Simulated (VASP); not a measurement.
# MgSe in VASP: further runs

Aim: see how the results for MgSe move with the level of theory and the settings. Levels: PBE, r2SCAN. Tasks: single point.

All numbers are computed with VASP 6.6.1; they aren't measurements. Logs are shortened: lines on timing, memory, paths and dates and some standing lists are left out, and cuts for length are marked.

## 1. The cell of the first run

It takes space group Fm-3m (No. 225, cubic). The conventional cell has a = 5.473 Å, b = 5.473 Å, c = 5.473 Å, α = 90.00°, β = 90.00°, γ = 90.00°. Mg (site symmetry m-3m) has 6 Se at 2.74 Å within 3.6 Å. Within 3.6 Å of Se (site symmetry m-3m) lie 6 Mg at 2.74 Å.

## 2. Single point, PBE

Input file INCAR:

```
SYSTEM = MgSe
  PREC = Accurate
  ENCUT = 600
  EDIFF = 1E-6
  ISMEAR = -1
  SIGMA = 0.02
  LREAL = .False.
  LASPH = .True.
  NELM = 120
  ALGO = Normal
  ISIF = 2
  LWAVE = .False.
  LCHARG = .True.
  GGA = PE
  LELF = .True.
  LVHAR = .True.
  NBANDS = 11
  GGA_COMPAT = .False.
```

Input file KPOINTS:

```
Automatic mesh
0
Gamma
  8 8 8
  0 0 0
```

Input file POSCAR:

```
MgSe
1.0
    0.0000000000      2.7362693763      2.7362693763
    2.7362693763      0.0000000000      2.7362693763
    2.7362693763      2.7362693763      0.0000000000
Mg Se
1 1
Direct
    0.0000000000      0.0000000000      0.0000000000
    0.5000000000      0.5000000000      0.5000000000
```

Potentials or basis: VASP PAW PBE potentials, release 64 (Mg, Se).

Started as:

```sh
cat potpaw_PBE.64/Mg/POTCAR potpaw_PBE.64/Se/POTCAR > POTCAR
mpirun -np 1 vasp_std > vasp.out
```

OUTCAR:

```text
SYSTEM = MgSe
   PREC = Accurate
   ENCUT = 600
   EDIFF = 1E-6
   ISMEAR = -1
   LREAL = .False.
   LASPH = .True.
   NELM = 120
   ISIF = 2
   GGA = PE

 ion  position               nearest neighbor table
   1  0.000  0.000  0.000-   2 2.74   2 2.74   2 2.74   2 2.74   2 2.74   2 2.74
   2  0.500  0.500  0.500-   1 2.74   1 2.74   1 2.74   1 2.74   1 2.74   1 2.74

  LATTYP: Found a face centered cubic cell.
 ALAT       =     5.4725387526

  Lattice vectors:

 A1 = (   0.0000000000,   2.7362693763,   2.7362693763)
 A2 = (   2.7362693763,   0.0000000000,   2.7362693763)
 A3 = (   2.7362693763,   2.7362693763,   0.0000000000)

Analysis of symmetry for initial positions (statically):
=====================================================================
 Subroutine PRICEL returns:
 Original cell was already a primitive cell.

 Routine SETGRP: Setting up the symmetry group for a
 face centered cubic supercell.

 Subroutine GETGRP returns: Found 48 space group operations
 (whereof 48 operations were pure point group operations)
 out of a pool of 48 trial point group operations.

The static configuration has the point symmetry O_h .

Analysis of symmetry for dynamics (positions and initial velocities):
=====================================================================
 Subroutine PRICEL returns:
 Original cell was already a primitive cell.

 Routine SETGRP: Setting up the symmetry group for a
 face centered cubic supercell.

 Subroutine GETGRP returns: Found 48 space group operations
 (whereof 48 operations were pure point group operations)
 out of a pool of 48 trial point group operations.

The dynamic configuration has the point symmetry O_h .

 Subroutine INISYM returns: Found 48 space group operations
 (whereof 48 operations are pure point group operations),
 and found     1 'primitive' translations

----------------------------------------------------------------------------------------

                                     Primitive cell

  volume of cell :      40.9738

  direct lattice vectors                    reciprocal lattice vectors
     0.000000000  2.736269376  2.736269376    -0.182730547  0.182730547  0.182730547
     2.736269376  0.000000000  2.736269376     0.182730547 -0.182730547  0.182730547
     2.736269376  2.736269376  0.000000000     0.182730547  0.182730547 -0.182730547

  length of vectors
     3.869669262  3.869669262  3.869669262     0.316498592  0.316498592  0.316498592

[... 86 lines left out ...]
   ISIF   =      2    stress and relaxation
   ISYM   =      2    0-nonsym 1-usesym 2-fastsym
   POTIM  = 0.5000    time-step for ionic-motion
   TEBEG  =    0.0;   TEEND  =   0.0 temperature during run
   PSTRESS=    0.0 pullay stress
   NELECT =       8.0000    total number of electrons
   NUPDOWN=      -1.0000    fix difference up-down
   EMIN   =  10.00;   EMAX   =-10.00  energy-range for DOS
   EFERMI =   0.00;   METHOD = LEGACY
   ISMEAR =    -1;   SIGMA  =   0.02  broadening in eV -4-tet -1-fermi 0-gaus
   EFERMI_NEDOS =   21; number of points for ismear=-14 and -15
   IALGO  =     38    algorithm
   IMIX   =      4    mixing-type and parameters
     AMIX     =   0.40;   BMIX     =  1.00
     AMIX_MAG =   1.60;   BMIX_MAG =  1.00
  volume/ion in A,a.u.               =      20.49       138.25
  Fermi-wavevector in a.u.,A,eV,Ry     =   0.949735  1.794740 12.272420  0.901997
  Thomas-Fermi vector in A             =   2.078046
   LORBIT       =      0    0 simple, 1 ext, 2 COOP (PROOUT), +10 PAW based schemes
   GGA     = PE    functional components
   LHFCALC =     F    Hartree Fock is set to
   AEXX    =    0.0000 exact exchange contribution
   IVDW    =     0    specifies the selected vdW correction
   LEPSILON=     F    determine dielectric tensor
   LRPA    =     F    only Hartree local field effects (RPA)
 non-spin polarized calculation
  energy-cutoff  :      600.00
  volume of cell :       40.97
 maximum number of plane-waves:      1384
   NGX = 15   NGY = 15   NGZ = 15

 number of electron       8.0000000 magnetization

 Free energy of the ion-electron system (eV)
  ---------------------------------------------------
  ext. energy  EPLUGINS =         0.00000000
  ---------------------------------------------------
  free energy    TOTEN  =        -7.48804330 eV

  energy without entropy =       -7.48804330  energy(sigma->0) =       -7.48804330

 E-fermi :   3.5126     XC(G=0):  -9.4418

 val. band max:        3.1287972221   @ k =   0.0000   0.0000   0.0000
 cond. band min:       4.9107707401   @ k =   0.5000   0.5000   0.0000
 fundamental gap:      1.7819735180
 Fermi energy:         3.5125834263

 k-point     1 :       0.0000    0.0000    0.0000
  band No.  band energies     occupation
      1      -9.7502      2.00000
      2       3.1288      2.00000
      3       3.1288      2.00000
      4       3.1288      2.00000
      5       5.6468      0.00000
      6      10.5445      0.00000
      7      10.5445      0.00000
      8      10.5445      0.00000
      9      13.0772      0.00000
     10      13.0772      0.00000
     11      14.0931      0.00000
[... 309 lines left out ...]
 k-point    24 :      -0.3750    0.2500    0.1250
  band No.  band energies     occupation
      1      -8.4915      2.00000
      2      -1.2441      2.00000
      3       0.9375      2.00000
      4       1.9353      2.00000
      5       7.8416      0.00000
      6       8.5271      0.00000
      7      10.8480      0.00000
      8      12.1469      0.00000
      9      14.1527      0.00000
     10      14.7963      0.00000
     11      17.1780      0.00000

 [... further k-points ...]

------------------------ aborting loop because EDIFF is reached ----------------------------------------

  FORCE on cell =-STRESS in cart. coord.  units (eV):
  Direction    XX          YY          ZZ          XY          YZ          ZX
  --------------------------------------------------------------------------------------
  -------------------------------------------------------------------------------------
  Total        0.2839514      0.2839514      0.2839514     -0.0000000      0.0000000     -0.0000000
  in kB       11.1031975     11.1031975     11.1031975     -0.0000000      0.0000000     -0.0000000
  external PRESSURE =      11.1031975 kB  Pullay stress =       0.0000000 kB

 VOLUME and BASIS-vectors are now :
 -----------------------------------------------------------------------------
  energy-cutoff  :      600.00
  volume of cell :       40.97
      direct lattice vectors                 reciprocal lattice vectors
     0.000000000  2.736269376  2.736269376    -0.182730547  0.182730547  0.182730547
     2.736269376  0.000000000  2.736269376     0.182730547 -0.182730547  0.182730547
     2.736269376  2.736269376  0.000000000     0.182730547  0.182730547 -0.182730547

 POSITION                                       TOTAL-FORCE (eV/Angst)
 -----------------------------------------------------------------------------------
      0.00000      0.00000      0.00000         0.000000      0.000000      0.000000
      2.73627      2.73627      2.73627        -0.000000     -0.000000     -0.000000
 -----------------------------------------------------------------------------------
    total drift:                               -0.000000     -0.000000      0.000000

  FREE ENERGIE OF THE ION-ELECTRON SYSTEM (eV)
  ---------------------------------------------------
  free  energy   TOTEN  =        -7.4880432971 eV

  energy  without entropy=       -7.4880432971  energy(sigma->0) =       -7.48804330
```

stdout:

```text
POSCAR found type information on POSCAR MgSe
 POSCAR found :  2 types and       2 ions
 scaLAPACK will be used
 LDA part: xc-table for (Slater+PW92), standard interpolation
 POSCAR, INCAR and KPOINTS ok, starting setup
 FFT: planning ... GRIDC
 FFT: planning ... GRID_SOFT
 FFT: planning ... GRID
 WAVECAR not read
 entering main loop
```

Wall time 20 s (1 thread of Intel Xeon 8259CL, shared host); peak memory 0.18 GiB.

What came out:

```yaml
Free_energy: -7.4880 eV
Pressure: 1.1 GPa
Band_gap_on_the_k_mesh: 1.78 eV (least direct gap 2.52 eV)
```

## 3. Single point, PBE (strain -1.0%)

Input file INCAR:

```
PREC = Accurate
ENCUT = 600
EDIFF = 1E-6
ISMEAR = -1
SIGMA = 0.02
LREAL = F
LASPH = T
NELM = 120
ALGO = Normal
ISIF = 2
LWAVE = F
LCHARG = T
GGA = PE
LELF = T
LVHAR = T
NBANDS = 11
GGA_COMPAT = F
```

Input file KPOINTS:

```
regular mesh
0
Gamma
  8 8 8
```

Input file POSCAR:

```
MgSe
1.0
    0.0000000000      2.7089066825      2.7089066825
    2.7089066825      0.0000000000      2.7089066825
    2.7089066825      2.7089066825      0.0000000000
Mg Se
1 1
Direct
    0.0000000000      0.0000000000      0.0000000000
    0.5000000000      0.5000000000      0.5000000000
```

Potentials or basis: VASP PAW PBE potentials, release 64 (Mg, Se).

Started as:

```sh
cat potpaw_PBE.64/Mg/POTCAR potpaw_PBE.64/Se/POTCAR > POTCAR
mpirun -np 1 vasp_std > vasp.out
```

It took 20 s on 1 thread of Intel Xeon 8259CL, shared host; peak memory 0.18 GiB.

Results (log left out):

- Free energy: -7.4718 eV
- Pressure: 3.2 GPa
- Band gap on the k mesh: 1.83 eV (least direct gap 2.72 eV)

Levels at points of the mesh, in eV from the valence-band top:
| k point | band 2 | band 3 | band 4 | band 5 | band 6 | band 7 |
| --- | --- | --- | --- | --- | --- | --- |
| (0.00, 0.00, 0.00) | 0.00 | 0.00 | 0.00 | 2.72 | 7.40 | 7.40 |
| (0.50, 0.00, 0.00) | -5.05 | -0.60 | -0.60 | 3.85 | 6.12 | 6.12 |
| (0.50, 0.50, 0.00) | -4.37 | -1.83 | -1.83 | 1.83 | 3.91 | 11.93 |

Caveat: the cell differs from its parent crystal (strain -1.0%); the cell stands under pressure. A k mesh can miss the band edges.

## 4. Single point, r2SCAN (strain -1.0%)

POSCAR is that of step 3.

Input file INCAR.step1:

```
PREC     = Accurate       # precision mode
ENCUT    = 660            # plane-wave cutoff, eV
ISMEAR   = 0              # smearing method
SIGMA    = 0.01           # smearing width, eV
LREAL    = F              # projectors in reciprocal space
LASPH    = T              # aspherical terms in the spheres
NELM     = 120            # most SCF steps
NBANDS   = 11             # bands
GGA      = PE             # functional
ALGO     = Normal         # electronic algorithm
EDIFF    = 1E-5           # SCF threshold, eV
LWAVE    = T              # write WAVECAR
LCHARG   = F              # write CHGCAR
GGA_COMPAT= F
```

Input file INCAR.step2:

```
PREC     = Accurate       # precision mode
ENCUT    = 660            # plane-wave cutoff, eV
EDIFF    = 1E-6           # SCF threshold, eV
ISMEAR   = 0              # smearing method
SIGMA    = 0.01           # smearing width, eV
LREAL    = F              # projectors in reciprocal space
LASPH    = T              # aspherical terms in the spheres
NELM     = 120            # most SCF steps
ALGO     = Normal         # electronic algorithm
ISIF     = 2              # what is computed and relaxed
LWAVE    = F              # write WAVECAR
LCHARG   = T              # write CHGCAR
METAGGA  = R2SCAN         # meta-GGA
LMIXTAU  = T            
LELF     = T              # ELF
LVHAR    = T            
NBANDS   = 11             # bands
ISTART   = 1            
GGA_COMPAT= F
```

KPOINTS is that of step 3.

Started as:

```sh
cat potpaw_PBE.64/Mg/POTCAR potpaw_PBE.64/Se/POTCAR > POTCAR
cp INCAR.step1 INCAR
mpirun -np 1 vasp_std > vasp.out
cp INCAR.step2 INCAR
mpirun -np 1 vasp_std > vasp.out
```

Run time: 71 s. Hardware: 1 thread of Intel Xeon 8259CL, shared host; peak memory 0.19 GiB.

Results (log left out):

```yaml
Free_energy: -21.3759 eV
Pressure: 1.8 GPa
Band_gap_on_the_k_mesh: 2.49 eV (least direct gap 3.63 eV)
```

Levels at points of the mesh, in eV from the valence-band top:
```csv
k point,band 2,band 3,band 4,band 5,band 6,band 7
"(0.00, 0.00, 0.00)",0.00,0.00,0.00,3.63,8.02,8.02
"(0.50, 0.00, 0.00)",-5.08,-0.63,-0.63,4.55,6.74,6.74
"(0.50, 0.50, 0.00)",-4.43,-1.87,-1.87,2.49,4.47,13.05
```

Caveat: the cell differs from its parent crystal (strain -1.0%); the PAW data sets were made with another functional, which shifts forces and pressure a little. A k mesh can miss the band edges.

## 5. Single point, r2SCAN

Input file POSCAR:

```
MgSe
1.0
    0.0000000000      2.7362693763      2.7362693763
    2.7362693763      0.0000000000      2.7362693763
    2.7362693763      2.7362693763      0.0000000000
Mg Se
1 1
Direct
    0.0000000000      0.0000000000      0.0000000000
    0.5000000000      0.5000000000      0.5000000000
```

Input file INCAR.step1:

```
PREC = Accurate ; ENCUT = 660
ISMEAR = 0 ; SIGMA = 0.01
LREAL = F ; LASPH = T
NELM = 120 ; NBANDS = 11
GGA = PE ; ALGO = Normal
EDIFF = 1E-5 ; LWAVE = T
LCHARG = F ; GGA_COMPAT = F
```

Input file INCAR.step2:

```
PREC = Accurate ; ENCUT = 660
EDIFF = 1E-6 ; ISMEAR = 0
SIGMA = 0.01 ; LREAL = F
LASPH = T ; NELM = 120
ALGO = Normal ; ISIF = 2
LWAVE = F ; LCHARG = F
METAGGA = R2SCAN ; LMIXTAU = T
NBANDS = 11 ; ISTART = 1
GGA_COMPAT = F
```

KPOINTS is that of step 4.

Started as:

```sh
cat potpaw_PBE.64/Mg/POTCAR potpaw_PBE.64/Se/POTCAR > POTCAR
cp INCAR.step1 INCAR
mpirun -np 1 vasp_std > vasp.out
cp INCAR.step2 INCAR
mpirun -np 1 vasp_std > vasp.out
```

Wall time 69 s (1 thread of Intel Xeon 8259CL, shared host); peak memory 0.2 GiB.

It converged, with:

- Free energy: -21.3814 eV
- Pressure: -0.3 GPa
- Band gap on the k mesh: 2.44 eV (least direct gap 3.41 eV)

Levels at points of the mesh, in eV from the valence-band top:
| k point | band 1 | band 2 | band 3 | band 4 | band 5 | band 6 | band 7 | band 8 | band 9 |
| --- | --- | --- | --- | --- | --- | --- | --- | --- | --- |
| (0.00, 0.00, 0.00) | -13.32 | 0.00 | 0.00 | 0.00 | 3.41 | 8.03 | 8.03 | 8.03 | 10.55 |
| (0.50, 0.00, 0.00) | -12.19 | -4.91 | -0.60 | -0.60 | 4.51 | 6.70 | 6.70 | 9.57 | 12.43 |
| (0.50, 0.50, 0.00) | -11.86 | -4.26 | -1.79 | -1.79 | 2.44 | 4.56 | 12.74 | 13.18 | 13.18 |

Caveat: the PAW data sets were made with another functional, which shifts forces and pressure a little. A k mesh can miss the band edges.

## 6. Single point, PBE (uniaxial x strain -1.5%)

Input file INCAR:

```
PREC = Accurate ; ENCUT = 600
EDIFF = 1E-6 ; ISMEAR = -1
SIGMA = 0.02 ; LREAL = False
LASPH = True ; NELM = 120
ALGO = Normal ; ISIF = 2
LWAVE = False ; LCHARG = True
GGA = PE ; LELF = True
LVHAR = True ; NBANDS = 11
GGA_COMPAT = False
```

KPOINTS is that of step 5.

Input file POSCAR:

```
MgSe
1.0
    0.0000000000      2.7362693763      2.7362693763
    2.6952253357      0.0000000000      2.7362693763
    2.6952253357      2.7362693763      0.0000000000
Mg Se
1 1
Direct
    0.0000000000      0.0000000000      0.0000000000
    0.5000000000      0.5000000000      0.5000000000
```

Potentials or basis: VASP PAW PBE potentials, release 64 (Mg, Se).

Started as:

```sh
cat potpaw_PBE.64/Mg/POTCAR potpaw_PBE.64/Se/POTCAR > POTCAR
mpirun -np 1 vasp_std > vasp.out
```

It took 26 s on 1 thread of Intel Xeon 8259CL, shared host; peak memory 0.2 GiB.

It converged, with:

| Quantity | Value |
| --- | --- |
| Free energy | -7.4800 eV |
| Pressure | 2.2 GPa |
| Band gap on the k mesh | 1.74 eV (least direct gap 2.59 eV) |

Stress tensor (GPa, compression positive):
```
3.16 0.00 0.00
0.00 1.67 0.00
0.00 0.00 1.67
```

Levels at points of the mesh, in eV from the valence-band top:
```
           k point  band 1  band 2  band 3  band 4  band 5  band 6  band 7  band 8
(0.00, 0.00, 0.00)  -12.99   -0.08    0.00    0.00    2.59    7.34    7.34    7.48
(0.50, 0.00, 0.00)  -11.86   -5.00   -0.64   -0.59    3.80    6.00    6.16    8.63
(0.50, 0.50, 0.00)  -11.55   -4.31   -1.87   -1.73    1.81    3.94   11.71   12.00
(0.00, 0.50, 0.50)  -11.50   -4.30   -1.87   -1.87    1.74    3.89   11.85   12.13
```

Caveat: the cell differs from its parent crystal (uniaxial x strain -1.5%).

## 7. Overview

```tsv
level	cell	cutoff (eV)	smearing	gap on the mesh (eV)	pressure (GPa)
PBE	a = 3.870 Å, angles 60.0°, 2 atoms	600	fermi-dirac 0.02 eV	1.78	1.1
PBE	a = 3.831 Å, angles 60.0°, 2 atoms	600	fermi-dirac 0.02 eV	1.83	3.2
r2SCAN	a = 3.831 Å, angles 60.0°, 2 atoms	660	gaussian 0.01 eV	2.49	1.8
r2SCAN	a = 3.870 Å, angles 60.0°, 2 atoms	660	gaussian 0.01 eV	2.44	-0.3
PBE	a = 3.870, b = 3.841, c = 3.841 Å, angles 60.5, 59.8, 59.8°, 2 atoms	600	fermi-dirac 0.02 eV	1.74	2.2
```

Alike in all rows: task single point; potentials or basis VASP PAW PBE potentials, release 64 (Mg, Se); no spin polarisation; k mesh 8 × 8 × 8.

Caveats: the PAW data sets were made with another functional, which shifts forces and pressure a little (at least some runs); the cell stands under pressure (at least some runs).

Absolute energies hang on the potentials; compare differences alone.
